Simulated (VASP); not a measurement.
## MgO: single point with r2SCAN+rVV10

Crystal: MgO.

```
Mg O
1.0
     0.00000    2.11842    2.11842
     2.11842    0.00000    2.11842
     2.11842    2.11842    0.00000
Mg O
1 1
Direct
  0.00000 0.00000 0.00000
  0.50000 0.50000 0.50000
```

- Program: VASP 6.6.1
- Task: single point
- Functional: r2SCAN
- Dispersion: rVV10
- Potentials or basis: VASP PAW PBE potentials, release 64 (Mg, O)
- Cutoff: 660 eV
- k mesh: 10 × 10 × 10
- Occupations: gaussian, width 0.02 eV
- Spin: no spin polarisation

| Property | Result |
| --- | --- |
| Pressure | -6.1 GPa |
| Band gap on the k mesh | 5.39 eV |

Levels at points of the mesh, in eV from the valence-band top:
| k point | band 1 | band 2 | band 3 | band 4 | band 5 | band 6 | band 7 | band 8 | band 9 |
| --- | --- | --- | --- | --- | --- | --- | --- | --- | --- |
| (0.00, 0.00, 0.00) | -18.11 | 0.00 | 0.00 | 0.00 | 5.39 | 16.69 | 16.69 | 16.69 | 20.76 |
| (0.50, 0.00, 0.00) | -16.91 | -4.55 | -0.65 | -0.65 | 8.64 | 13.56 | 17.21 | 17.21 | 22.06 |
| (0.50, 0.50, 0.00) | -16.66 | -4.04 | -1.35 | -1.35 | 9.96 | 10.83 | 14.06 | 20.06 | 20.06 |

Wall time 87 s on 1 thread of Intel Xeon 8481C (shared host), peak memory 0.27 GiB.

Caveat: the cell stands under tension; the PAW data sets were made with another functional, which shifts forces and pressure a little. r2SCAN opens gaps a little over a GGA but as a rule still falls short of measured ones.
